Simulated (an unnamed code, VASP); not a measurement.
One calculation of Sb2Se3, two programs

```
Sb Se
1.0
    11.77000    0.00000    0.00000
     0.00000    3.96200    0.00000
     0.00000    0.00000   11.62000
Sb Se
8 12
Direct
  0.02557 0.25000 0.32835
  0.97443 0.75000 0.67165
  0.47443 0.75000 0.82835
  0.52557 0.25000 0.17165
  0.14878 0.75000 0.03905
  0.85122 0.25000 0.96095
  0.35122 0.25000 0.53905
  0.64878 0.75000 0.46095
  0.05538 0.25000 0.86894
  0.94462 0.75000 0.13106
  0.44462 0.75000 0.36894
  0.55538 0.25000 0.63106
  0.12890 0.75000 0.44750
  0.87110 0.25000 0.55250
  0.37110 0.25000 0.94750
  0.62890 0.75000 0.05250
  0.21516 0.25000 0.19575
  0.78484 0.75000 0.80425
  0.28484 0.75000 0.69575
  0.71516 0.25000 0.30425
```

Alike in both runs: task electric field gradients; functional PBE; k mesh 3 × 7 × 3; occupations fermi-dirac, width 0.02 eV; no spin polarisation.

|  | VASP | unnamed code |
| --- | --- | --- |
| version | VASP 6.6.1 | unnamed code |
| potentials or method | VASP PAW PBE potentials, release 64 (Sb, Se) | plane-wave PAW, scalar-relativistic |
| plane-wave cutoff (eV) | 400 | 550 |
| valence electrons in the cell | 112 | 312 |

```tsv
	VASP	unnamed code	unnamed code less VASP
gap on the k mesh at the Fermi level (eV)	0.92	0.94	+0.018
pressure (GPa)	1.8	1.8	0.00
traceless stress, the component that is largest in VASP (GPa)	-0.57	-0.56	+0.005
rms of the force components (eV/Å)	0.016	0.005	-0.0111
size of Vzz on the site where it differs most (V/Å²)	254.3	263.7	+9.41
```

Atom by atom the forces differ by 0.014 eV/Å (rms over components). VASP's potentials hold 112 valence electrons a cell and the unnamed code's 312, so a difference there can come from the potentials and not from the codes.

Neither program's run includes spin-orbit coupling.

Run times:

|  | VASP | unnamed code |
| --- | --- | --- |
| wall time | not given | 75 s |
| run on | 1 core | 2 threads |
| processor | virtual AMD Turin | Intel Xeon Platinum 8488C (Sapphire Rapids) |
| launch command | `mpirun -np 1 vasp_std > vasp.out` | `dft run input.yaml --threads 2 --pin off --max-ram 5120MiB --backend cpu --events-out ev --progress --plain --runs-dir out` |

Each run was timed once on a shared host, so it is rough. A time includes anything else that the run computed. The unnamed code was a development build.
